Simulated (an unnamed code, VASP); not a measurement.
Two plane-wave programs on WS2

File INCAR:

```
SYSTEM = WS2
PREC = Accurate ; ENCUT = 400
EDIFF = 1E-6 ; ISMEAR = 0
SIGMA = 0.05 ; LREAL = .FALSE.
LASPH = .TRUE. ; NELM = 120
ALGO = Normal ; ISIF = 2
LWAVE = .FALSE. ; LCHARG = .FALSE.
LDIPOL = .TRUE. ; IDIPOL = 3
DIPOL = 0.5 0.5 0.400 ; GGA = PE
IVDW = 12 ; NBANDS = 35
GGA_COMPAT = .FALSE. ; NELMDL = -8
```

KPOINTS

```
regular mesh
0
G
  9 9 1
  0 0 0
```

The input POSCAR:

```
WS2
1.0
    3.1595945778      0.0000000000      0.0000000000
   -1.5797972889      2.7362891701      0.0000000000
    0.0000000000      0.0000000000     23.8037625957
W S
2 4
Direct
    0.0000000000      0.0000000000      0.2552512707
    0.6666666667     -0.6666666667      0.5447803428
    0.3333333333      0.6666666667      0.3214567977
    0.3333333333      0.6666666667      0.1890457436
    1.0000000000      0.0000000000      0.6109858699
    1.0000000000      0.0000000000      0.4785748157
```

Input for the unnamed code:

```yaml
crystal:
  lattice:
    - [3.1595945778, 0.0, 0.0]
    - [-1.5797972889, 2.7362891701, 0.0]
    - [0.0, 0.0, 23.8037625957]
  atoms:
    - { symbol: W, position: [0.0, 0.0, 0.2552512707] }
    - { symbol: S, position: [0.3333333333, 0.6666666667, 0.3214567977] }
    - { symbol: S, position: [0.3333333333, 0.6666666667, 0.1890457436] }
    - { symbol: W, position: [0.6666666667, -0.6666666667, 0.5447803428] }
    - { symbol: S, position: [1.0, 0.0, 0.6109858699] }
    - { symbol: S, position: [1.0, 0.0, 0.4785748157] }
basis:
  ecutwfc: 420
kpoints:
  mp_grid: { grid: [9, 9, 1] }
hamiltonian:
  xc: pbe
  pseudopotentials: { kind: paw, paw: { folder: soft_1 } }
  dispersion: d3bj
scf:
  occupations: { method: gaussian, width: 0.05 }
output:
  forces: true
  eigenvalues: true
efield:
  axis: 3
  dipole_correction: true
  ramp_width: 0.04
```

Alike in both runs: task single point; functional PBE; dispersion D3(BJ); k mesh 9 × 9 × 1; occupations gaussian, width 0.05 eV; no spin polarisation.

|  | VASP | unnamed code |
| --- | --- | --- |
| version | VASP 6.6.1 | unnamed code |
| potentials or method | VASP PAW PBE potentials, release 64 (W_sv, S), cutoff 400 eV | scalar-relativistic, plane waves, PAW |
| valence electrons in the cell | 52 | 52 |

The unnamed code gave:

* gap on the k mesh at the Fermi level (eV): 1.83
* least direct gap on the mesh (eV): 1.91
* rms of the force components (eV/Å): 0.029

Task: Estimate VASP's values.

Result: gap on the k mesh at the Fermi level (eV): 1.84; least direct gap on the mesh (eV): 1.91; rms of the force components (eV/Å): 0.030.

Neither program's run includes spin-orbit coupling.

How long it took:

- unnamed code: 17 s of wall time on 1 thread of an Arm Neoverse N1, started by `dft run input.yaml --threads 1 --pin off --max-ram 3072MiB --backend cpu --events-out ev --progress --plain --runs-dir out`.

Each time is that of a single run on a shared host, so it is rough. A time includes anything else that the run computed. The unnamed code was a development build. These times show the scale of the cost.
